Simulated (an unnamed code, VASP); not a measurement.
## TaN: VASP beside the unnamed code

INCAR

```
PREC     = Accurate       # precision mode
ENCUT    = 520            # plane-wave cutoff, eV
EDIFF    = 1E-7           # SCF threshold, eV
ISMEAR   = 0              # smearing method
SIGMA    = 0.15           # smearing width, eV
LREAL    = False          # projectors in reciprocal space
LASPH    = True           # aspherical terms in the spheres
NELM     = 80             # most SCF steps
ALGO     = Normal         # electronic algorithm
ISIF     = 2              # what is computed and relaxed
LWAVE    = False          # write WAVECAR
LCHARG   = False          # write CHGCAR
GGA      = PE             # functional
NBANDS   = 24             # bands
```

File KPOINTS:

```
regular mesh
0
Gamma
  18 18 8
```

POSCAR

```
TaN
1.0
    3.1089636755      0.0000000000      0.0000000000
   -1.5544818378      2.6924415224      0.0000000000
    0.0000000000      0.0000000000      6.5232275839
Ta N
2 2
Direct
    0.3333333333      0.6666666667      0.0304880884
    0.6666666667      0.3333333333      0.5304880884
    0.3333333333      0.6666666667      0.3545119116
    0.6666666667      0.3333333333      0.8545119116
```

Input for the unnamed code:

```yaml
crystal:
  lattice:
    - [3.1089636755, 0.0, 0.0]
    - [-1.5544818378, 2.6924415224, 0.0]
    - [0.0, 0.0, 6.5232275839]
  atoms:
    - { symbol: Ta, position: [0.3333333333, 0.6666666667, 0.0304880884] }
    - { symbol: Ta, position: [0.6666666667, 0.3333333333, 0.5304880884] }
    - { symbol: "N", position: [0.3333333333, 0.6666666667, 0.3545119116] }
    - { symbol: "N", position: [0.6666666667, 0.3333333333, 0.8545119116] }
basis:
  ecutwfc: 520.0
kpoints:
  mp_grid: { grid: [18, 18, 8] }
hamiltonian:
  xc: pbe
  pseudopotentials: { kind: paw, paw: { folder: soft_1 } }
scf:
  occupations: { method: gaussian, width: 0.15 }
output:
  forces: true
  stress: true
  eigenvalues: true
```

Alike in both runs: task single point; functional PBE; k mesh 18 × 18 × 8; occupations gaussian, width 0.15 eV; no spin polarisation.

|  | VASP | unnamed code |
| --- | --- | --- |
| version | VASP 6.6.1 | unnamed code |
| potentials or method | VASP PAW PBE potentials, release 64 (Ta_pv, N) | scalar-relativistic, plane waves, PAW |
| plane-wave cutoff (eV) | 520 | 520 |
| valence electrons in the cell | 32 | 36 |

|  | VASP | unnamed code | unnamed code less VASP |
| --- | --- | --- | --- |
| gap on the k mesh at the Fermi level (eV) | none | none | - |
| pressure (GPa) | -11.4 | -11.9 | -0.43 |
| traceless stress, the component that is largest in VASP (GPa) | -19.36 | -19.52 | -0.156 |
| rms of the force components (eV/Å) | 0.555 | 0.549 | -0.0060 |

Atom by atom the forces differ by 0.006 eV/Å (rms over components). A gap of «none» marks a metal or a gap that the smearing closes. VASP's potentials hold 32 valence electrons a cell and the unnamed code's 36, so a difference there can come from the potentials and not from the codes.

Neither program's run includes spin-orbit coupling.

How long it took:

- unnamed code: 24 s of wall time on 2 threads of an Arm Neoverse N1, started by `dft run input.yaml --threads 2 --pin off --max-ram 4096MiB --backend cpu --events-out ev --progress --plain --runs-dir out`.

Each time is that of a single run on a shared host, so it is rough. A run may also have computed things that aren't shown. The unnamed code was a development build.
